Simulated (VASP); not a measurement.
A run of VASP 6.6.1:

Contents of INCAR:

```
PREC = Accurate
ENCUT = 600
EDIFF = 1E-6
ISMEAR = -1
SIGMA = 0.05
LREAL = False
LASPH = True
NELM = 200
ALGO = Normal
ISIF = 2
LWAVE = False
LCHARG = True
ISPIN = 2
MAGMOM = 2
LORBIT = 11
LMAXMIX = 4
LELF = True
LVHAR = True
NBANDS = 15
GGA_COMPAT = False
```

The input KPOINTS:

```
regular mesh
0
Gamma
  13 13 13
```

File POSCAR:

```
Ni
1.0
    0.0000000000      1.7728000000      1.7728000000
    1.7728000000      0.0000000000      1.7728000000
    1.7728000000      1.7728000000      0.0000000000
Ni
1
Direct
    0.0000000000      0.0000000000      0.0000000000
```

Potentials or basis: VASP PAW LDA potentials, release 64 (Ni).

Launch:

```bash
$ cat potpaw_LDA.64/Ni/POTCAR > POTCAR
$ mpirun -np 1 vasp_std > vasp.out
```

Hardware: 1 thread of Intel(R) Xeon(R) Processor (Emerald Rapids), with other jobs on the host.

Estimate the wall time of this run.

Wall time 25 s on 1 thread of Intel(R) Xeon(R) Processor (Emerald Rapids) (shared host), peak memory 0.14 GiB. Counts: scf iterations 12, k points 84.
